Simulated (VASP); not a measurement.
Write the native input for VASP 6.6.1 that does the following.

| Item | Value |
| --- | --- |
| Task | single point |
| Functional | r2SCAN |
| Potentials or basis | VASP PAW PBE potentials, release 64 (P) |
| Cutoff | 520 eV |
| k mesh | 18 × 18 × 18 |
| Occupations | gaussian, width 0.15 eV |
| Spin | no spin polarisation |
| Dipole correction | no |
| Further INCAR settings | ALGO = Normal; EDIFF = 1e-06; NBANDS = 12 |

P:

```xyz
2
Lattice="1.6740 0.9665 3.1297 -1.6740 0.9665 3.1297 0.0000 -1.9329 3.1297" Properties=species:S:1:pos:R:3 pbc="T T T"
P     0.0000    0.0000    2.1321
P     0.0000    0.0000    7.2570
```

This cell differs from its parent crystal: strain -0.030 along x and y, +0.000 along z.

The input as run:

POSCAR

```
P
1.0
    1.6739534227      0.9664574592      3.1296800121
   -1.6739534227      0.9664574592      3.1296800121
    0.0000000000     -1.9329149184      3.1296800121
P
2
Direct
    0.2270802500      0.2270802500      0.2270802500
    0.7729197500      0.7729197500      0.7729197500
```

INCAR.step1

```
SYSTEM = P
PREC = Accurate ; ENCUT = 520
ISMEAR = 0 ; SIGMA = 0.15
LREAL = .FALSE. ; LASPH = .TRUE.
NELM = 60 ; NBANDS = 12
GGA = PE ; ALGO = Normal
EDIFF = 1E-4 ; LWAVE = .TRUE.
LCHARG = .FALSE.
```

INCAR.step2

```
SYSTEM = P
PREC = Accurate ; ENCUT = 520
EDIFF = 1E-6 ; ISMEAR = 0
SIGMA = 0.15 ; LREAL = .FALSE.
LASPH = .TRUE. ; NELM = 60
ALGO = Normal ; ISIF = 2
LWAVE = .FALSE. ; LCHARG = .FALSE.
METAGGA = R2SCAN ; LMIXTAU = .TRUE.
NBANDS = 12 ; ISTART = 1
```

KPOINTS

```
regular mesh
0
G
  18 18 18
  0 0 0
```

Potentials or basis: VASP PAW PBE potentials, release 64 (P).

Run with:

```sh
$ cat potpaw_PBE.64/P/POTCAR > POTCAR
$ cp INCAR.step1 INCAR
$ mpirun -np 1 vasp_std > vasp.out
$ cp INCAR.step2 INCAR
$ mpirun -np 1 vasp_std > vasp.out
```

It gave:

```json
{
  "Pressure": "7.5 GPa",
  "Largest force": "0.334 eV/Å",
  "Band gap on the k mesh": "zero (bands 5 and 6 overlap by 1.19 eV)"
}
```

Caveat: the cell differs from its parent crystal (strain -0.030 along x and y, +0.000 along z); the stress differs along the axes, from 3 to 9 GPa; the PAW data sets were made with another functional, which shifts forces and pressure a little.

It took 8.4 min on 1 thread of Intel(R) Xeon(R) 6975P-C (Granite Rapids), with other jobs on the host, peak memory 0.28 GiB.
